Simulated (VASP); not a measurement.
# SnO in VASP: single point with PBE+D3(BJ)

Aim: the single point of SnO with PBE+D3(BJ).

Everything below comes from runs of VASP 6.6.1. Logs are shortened: lines on timing, memory, paths and dates and some standing lists are left out, and cuts for length are marked.

## 1. The cell of the first run

The cell holds a slab with vacuum, 8 atoms: a = 3.820 Å, b = 3.820 Å, c = 22.226 Å, α = 90.00°, β = 90.00°, γ = 90.00°.

## 2. Single point, PBE+D3(BJ) (layers slid over each other)

Contents of INCAR:

```
SYSTEM = SnO
  PREC = Accurate
  ENCUT = 520
  EDIFF = 1E-6
  ISMEAR = 0
  SIGMA = 0.05
  LREAL = .FALSE.
  LASPH = .TRUE.
  NELM = 120
  ALGO = Normal
  ISIF = 2
  LWAVE = .FALSE.
  LCHARG = .FALSE.
  LDIPOL = .TRUE.
  IDIPOL = 3
  DIPOL = 0.5 0.5 0.399
  GGA = PE
  IVDW = 12
  NBANDS = 50
  GGA_COMPAT = .FALSE.
  NELMDL = -8
```

Contents of KPOINTS:

```
regular mesh
0
G
  7 7 1
  0 0 0
```

Contents of POSCAR:

```
SnO
1.0
    3.8201713480      0.0000000000      0.0000000000
    0.0000000000      3.8201713480      0.0000000000
    0.0000000000      0.0000000000     22.2260704682
Sn O
4 4
Direct
    0.5000000000      0.0000000000      0.2024649389
    0.0000000000      0.5000000000      0.3087831132
    0.3750000000      1.0000000000      0.4887519478
   -0.1250000000      1.5000000000      0.5950701221
    0.0000000000      0.0000000000      0.2556240261
    0.5000000000      0.5000000000      0.2556240261
   -0.1250000000      1.0000000000      0.5419110350
    0.3750000000      1.5000000000      0.5419110350
```

Potentials or basis: VASP PAW PBE potentials, release 64 (Sn_d, O).

Command:

```console
> cat potpaw_PBE.64/Sn_d/POTCAR potpaw_PBE.64/O/POTCAR > POTCAR
> mpirun -np 1 vasp_std > vasp.out
```

OUTCAR:

```text
SYSTEM = SnO
   PREC = Accurate
   ENCUT = 520
   EDIFF = 1E-6
   ISMEAR = 0
   LREAL = .FALSE.
   LASPH = .TRUE.
   NELM = 120
   ISIF = 2
   GGA = PE
   IVDW = 12
   NELMDL = -8
 IVDW          = 12

 ion  position               nearest neighbor table
   1  0.500  0.000  0.202-   5 2.25   6 2.25   6 2.25   5 2.25   2 3.59   2 3.59   2 3.59   2 3.59

   2  0.000  0.500  0.309-   5 2.25   6 2.25   5 2.25   6 2.25   1 3.59   1 3.59   1 3.59   1 3.59

   3  0.375  0.000  0.489-   7 2.25   8 2.25   8 2.25   7 2.25   4 3.59   4 3.59   4 3.59   4 3.59

   4  0.875  0.500  0.595-   7 2.25   8 2.25   7 2.25   8 2.25   3 3.59   3 3.59   3 3.59   3 3.59

   5  0.000  0.000  0.256-   2 2.25   2 2.25   1 2.25   1 2.25
   6  0.500  0.500  0.256-   2 2.25   2 2.25   1 2.25   1 2.25
   7  0.875  0.000  0.542-   4 2.25   4 2.25   3 2.25   3 2.25
   8  0.375  0.500  0.542-   4 2.25   4 2.25   3 2.25   3 2.25

  LATTYP: Found a simple tetragonal cell.
 ALAT       =     3.8201713480
 C/A-ratio  =     5.8180820815

  Lattice vectors:

 A1 = (   3.8201713480,   0.0000000000,   0.0000000000)
 A2 = (   0.0000000000,   3.8201713480,   0.0000000000)
 A3 = (   0.0000000000,   0.0000000000,  22.2260704682)

Analysis of symmetry for initial positions (statically):
=====================================================================
 Subroutine PRICEL returns:
 Original cell was already a primitive cell.

 Routine SETGRP: Setting up the symmetry group for a
 simple tetragonal supercell.

 Subroutine GETGRP returns: Found  4 space group operations
 (whereof  2 operations were pure point group operations)
 out of a pool of 16 trial point group operations.

The static configuration has the point symmetry C_1h.
 The point group associated with its full space group is C_2h.

Analysis of symmetry for dynamics (positions and initial velocities):
=====================================================================
 Subroutine PRICEL returns:
 Original cell was already a primitive cell.

 Routine SETGRP: Setting up the symmetry group for a
 simple tetragonal supercell.

 Subroutine GETGRP returns: Found  4 space group operations
 (whereof  2 operations were pure point group operations)
 out of a pool of 16 trial point group operations.

The dynamic configuration has the point symmetry C_1h.
 The point group associated with its full space group is C_2h.

 Subroutine INISYM returns: Found  4 space group operations
 (whereof  2 operations are pure point group operations),
 and found     1 'primitive' translations

----------------------------------------------------------------------------------------

                                     Primitive cell

  volume of cell :     324.3608

  direct lattice vectors                    reciprocal lattice vectors
     3.820171348  0.000000000  0.000000000     0.261768363  0.000000000  0.000000000
     0.000000000  3.820171348  0.000000000     0.000000000  0.261768363  0.000000000
     0.000000000  0.000000000 22.226070468     0.000000000  0.000000000  0.044992209

  length of vectors
     3.820171348  3.820171348 22.226070468     0.261768363  0.261768363  0.044992209

  position of ions in fractional coordinates (direct lattice)
     0.500000000  0.000000000  0.202464939
     0.000000000  0.500000000  0.308783113
     0.375000000  0.000000000  0.488751948
     0.875000000  0.500000000  0.595070122
     0.000000000  0.000000000  0.255624026
     0.500000000  0.500000000  0.255624026
     0.875000000  0.000000000  0.541911035
     0.375000000  0.500000000  0.541911035

  ion indices of the primitive-cell ions
   primitive index   ion index
                 1           1
                 2           2
                 3           3
                 4           4
                 5           5
                 6           6
                 7           7
                 8           8

----------------------------------------------------------------------------------------

 KPOINTS: regular mesh

Automatic generation of k-mesh.
 Grid dimensions read from file:
 generate k-points for:    7    7    1

 Generating k-lattice:

  Cartesian coordinates                     Fractional coordinates (reciprocal lattice)
     0.037395480  0.000000000  0.000000000     0.142857143  0.000000000  0.000000000
     0.000000000  0.037395480  0.000000000     0.000000000  0.142857143  0.000000000
     0.000000000  0.000000000  0.044992209     0.000000000  0.000000000  1.000000000

  Length of vectors
     0.037395480  0.037395480  0.044992209

  Shift w.r.t. Gamma in fractional coordinates (k-lattice)
     0.000000000  0.000000000  0.000000000

 Subroutine IBZKPT returns following result:
 ===========================================

 Found     16 irreducible k-points:

 Following reciprocal coordinates:
            Coordinates               Weight
  0.000000  0.000000  0.000000      1.000000
  0.142857  0.000000  0.000000      2.000000
  0.000000  0.142857  0.000000      2.000000
  0.285714  0.000000  0.000000      2.000000
  0.000000  0.285714  0.000000      2.000000
  0.428571  0.000000  0.000000      2.000000
[... 8 lines left out ...]
 -0.285714  0.428571  0.000000      4.000000
  0.428571  0.428571  0.000000      4.000000
   k-points           NKPTS =     16   k-points in BZ     NKDIM =     16   number of bands    NBANDS=     50
   number of dos      NEDOS =    301   number of ions     NIONS =      8
   total plane-waves  NPLWV = 131712
   dimension x,y,z NGX =    28 NGY =   28 NGZ =  168
   dimension x,y,z NGXF=    56 NGYF=   56 NGZF=  336
   ions per type =               4   4
   NGX,Y,Z   is equivalent  to a cutoff of  12.19, 12.19, 12.57 a.u.
   NGXF,Y,Z  is equivalent  to a cutoff of  24.37, 24.37, 25.13 a.u.
 SYSTEM =  SnO
   PREC   = accura    normal or accurate (medium, high low for compatibility)
   ISTART =      0    job   : 0-new  1-cont  2-samecut
   ICHARG =      2    charge: 1-file 2-atom 10-const
   ISPIN  =      1    spin polarized calculation?
   LNONCOLLINEAR =      F non collinear calculations
   LSORBIT =      F    spin-orbit coupling
   LASPH  =      T    aspherical Exc in radial PAW
   ENCUT  =  520.0 eV  38.22 Ry    6.18 a.u.   7.10  7.10 41.33*2*pi/ulx,y,z
   NELM   =    120;   NELMIN=  2; NELMDL= -8     # of ELM steps
   EDIFF  = 0.1E-05   stopping-criterion for ELM
   LREAL  =      F    real-space projection
   EDIFFG = 0.1E-04   stopping-criterion for IOM
   NSW    =      0    number of steps for IOM
   IBRION =     -1    ionic relax: 0-MD 1-quasi-New 2-CG
   NFREE  =      0    steps in history (QN), initial steepest desc. (CG)
   ISIF   =      2    stress and relaxation
   ISYM   =      2    0-nonsym 1-usesym 2-fastsym
   POTIM  = 0.5000    time-step for ionic-motion
   TEBEG  =    0.0;   TEEND  =   0.0 temperature during run
   PSTRESS=    0.0 pullay stress
   NELECT =      80.0000    total number of electrons
   NUPDOWN=      -1.0000    fix difference up-down
   EMIN   =  10.00;   EMAX   =-10.00  energy-range for DOS
   EFERMI =   0.00;   METHOD = LEGACY
   ISMEAR =     0;   SIGMA  =   0.05  broadening in eV -4-tet -1-fermi 0-gaus
   EFERMI_NEDOS =   21; number of points for ismear=-14 and -15
   IALGO  =     38    algorithm
   IMIX   =      4    mixing-type and parameters
     AMIX     =   0.40;   BMIX     =  1.00
     AMIX_MAG =   1.60;   BMIX_MAG =  1.00
  volume/ion in A,a.u.               =      40.55       273.61
  Fermi-wavevector in a.u.,A,eV,Ry     =   1.026665  1.940115 14.341095  1.054041
  Thomas-Fermi vector in A             =   2.160570
   LORBIT       =      0    0 simple, 1 ext, 2 COOP (PROOUT), +10 PAW based schemes
   GGA     = PE    functional components
   LHFCALC =     F    Hartree Fock is set to
   AEXX    =    0.0000 exact exchange contribution
   IVDW    =    12    specifies the selected vdW correction
   LEPSILON=     F    determine dielectric tensor
   LRPA    =     F    only Hartree local field effects (RPA)
 non-spin polarized calculation
 Gauss-broadening in eV      SIGMA  =   0.05
  energy-cutoff  :      520.00
  volume of cell :      324.36
 maximum number of plane-waves:      8769
   NGX = 15   NGY = 15   NGZ = 83

 dipolmoment           0.000000      0.000000     -0.000003 electrons x Angstroem

 number of electron      79.9999971 magnetization

 dipolmoment           0.000000      0.000000      0.000000 electrons x Angstroem

 Free energy of the ion-electron system (eV)
  ---------------------------------------------------
  ext. energy  EPLUGINS =         0.00000000
  ---------------------------------------------------
  free energy    TOTEN  =       -45.20270419 eV

  energy without entropy =      -45.20270419  energy(sigma->0) =      -45.20270419

 E-fermi :   0.0408     XC(G=0):  -5.3069

 val. band max:       -0.1916023776   @ k =   0.1429   0.0000   0.0000
 cond. band min:       2.3376503757   @ k =   0.0000   0.0000   0.0000
 fundamental gap:      2.5292527533
 Fermi energy:         0.0407689018

 k-point     1 :       0.0000    0.0000    0.0000
  band No.  band energies     occupation
      1     -21.0655      2.00000
      2     -21.0653      2.00000
      3     -20.7051      2.00000
      4     -20.7049      2.00000
      5     -20.6671      2.00000
      6     -20.6671      2.00000
[... 42 lines left out ...]
     49       5.2184      0.00000
     50       5.2504      0.00000

 k-point     2 :       0.1429    0.0000    0.0000
  band No.  band energies     occupation
      1     -21.0565      2.00000
      2     -21.0564      2.00000
      3     -20.7057      2.00000
      4     -20.7055      2.00000
      5     -20.6689      2.00000
      6     -20.6684      2.00000
[... 734 lines left out ...]
 k-point    16 :       0.4286    0.4286    0.0000
  band No.  band energies     occupation
      1     -21.0063      2.00000
      2     -21.0057      2.00000
      3     -20.9923      2.00000
      4     -20.9917      2.00000
      5     -20.6717      2.00000
      6     -20.6716      2.00000
[... 42 lines left out ...]
     49       5.8870      0.00000
     50       6.1766      0.00000

------------------------ aborting loop because EDIFF is reached ----------------------------------------

 vacuum level on the upper side and lower side of the slab       (xc-potential included)        -0.148        -0.148

 Edisp (eV)   -1.25729

 E8    (eV) :    -0.5567

  FORCE on cell =-STRESS in cart. coord.  units (eV):
  Direction    XX          YY          ZZ          XY          YZ          ZX
  --------------------------------------------------------------------------------------
  -------------------------------------------------------------------------------------
  Total       0.11716     0.13139    -0.43972     0.00000     0.00000     0.12553
  in kB       0.57869     0.64902    -2.17198     0.00000     0.00000     0.62004
  external pressure =       -0.31 kB  Pullay stress =        0.00 kB

 VOLUME and BASIS-vectors are now :
 -----------------------------------------------------------------------------
  energy-cutoff  :      520.00
  volume of cell :      324.36
      direct lattice vectors                 reciprocal lattice vectors
     3.820171348  0.000000000  0.000000000     0.261768363  0.000000000  0.000000000
     0.000000000  3.820171348  0.000000000     0.000000000  0.261768363  0.000000000
     0.000000000  0.000000000 22.226070468     0.000000000  0.000000000  0.044992209

 POSITION                                       TOTAL-FORCE (eV/Angst)
 -----------------------------------------------------------------------------------
      1.91009      0.00000      4.50000        -0.002582      0.000000     -0.075023
      0.00000      1.91009      6.86304        -0.009862      0.000000      0.186431
      1.43256      0.00000     10.86304         0.009862      0.000000     -0.186431
      3.34265      1.91009     13.22607         0.002582      0.000000      0.075023
      0.00000      0.00000      5.68152         0.005108      0.000000      0.015195
      1.91009      1.91009      5.68152        -0.015107      0.000000      0.015450
      3.34265      0.00000     12.04455         0.015107      0.000000     -0.015450
      1.43256      1.91009     12.04455        -0.005108      0.000000     -0.015195
 -----------------------------------------------------------------------------------
    total drift:                               -0.000000      0.000000     -0.000006

  FREE ENERGIE OF THE ION-ELECTRON SYSTEM (eV)
  ---------------------------------------------------
  free  energy   TOTEN  =       -46.4599961427 eV

  energy  without entropy=      -46.4599961427  energy(sigma->0) =      -46.45999614

 vacuum level on the upper side and lower side of the slab         4.789         4.789
```

Run time: 7.9 min. Hardware: 1 thread of Oxide Virtual Turin-like, shared host; peak memory 0.41 GiB.

Results:

- Free energy: -46.4600 eV
- Largest force: 0.187 eV/Å
- Band gap on the k mesh: 2.53 eV (least direct gap 2.55 eV)
- Dispersion energy per atom: -0.157 eV

Forces in eV/Å, atoms in the order of the input:
```
Sn  -0.003  0.000 -0.075
Sn  -0.010  0.000  0.186
Sn   0.010  0.000 -0.186
Sn   0.003  0.000  0.075
O    0.005  0.000  0.015
O   -0.015  0.000  0.015
O    0.015  0.000 -0.015
O   -0.005  0.000 -0.015
```

Levels at points of the mesh, in eV from the valence-band top:
```tsv
k point	band 38	band 39	band 40	band 41	band 42	band 43
(0.00, 0.00, 0.00)	-1.96	-0.63	-0.02	2.53	2.84	2.85
```

Caveat: the cell differs from its parent crystal (layers slid over each other); spin-orbit coupling is left out, which moves the levels of the heavy elements.
